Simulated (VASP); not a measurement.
Pd: single point with PBEsol

Pd:

```
Pd
1.0
     2.76256    0.00000    0.00000
    -1.38128    2.39245    0.00000
     0.00000    0.00000    9.11839
Pd
4
Direct
  0.00000 0.00000 0.00000
  0.33333 0.66667 0.25000
  0.00000 0.00000 0.50000
  0.66667 0.33333 0.75000
```

This isn't the form of Pd at room conditions, which is fcc.

```
Program             : VASP 6.6.1
Task                : single point
Functional          : PBEsol
Potentials or basis : VASP PAW PBE potentials, release 64 (Pd)
Cutoff              : 500 eV
k mesh              : 9 × 9 × 3
Occupations         : fermi-dirac, width 0.05 eV
Spin                : no spin polarisation
```

```json
{
  "Pressure": "-6.4 GPa",
  "Band gap on the k mesh": "zero (bands 20 and 21 overlap by 0.85 eV)"
}
```

Stress tensor (GPa, compression positive):
```
-6.33  0.00  0.00
 0.00 -6.33  0.00
 0.00  0.00 -6.58
```

Levels at points of the mesh, in eV from the Fermi level:
| k point | band 16 | band 17 | band 18 | band 19 | band 20 | band 21 | band 22 | band 23 | band 24 | band 25 |
| --- | --- | --- | --- | --- | --- | --- | --- | --- | --- | --- |
| (0.00, 0.00, 0.00) | -1.46 | -1.46 | -1.03 | -1.03 | -0.68 | -0.68 | -0.13 | -0.13 | 0.88 | 6.93 |

Wall time 38 s on 1 thread of Intel(R) Xeon(R) Processor (Emerald Rapids), on a shared host, peak memory 0.18 GiB.

Caveat: the cell stands under tension; the PAW data sets were made with another functional, which shifts forces and pressure a little.
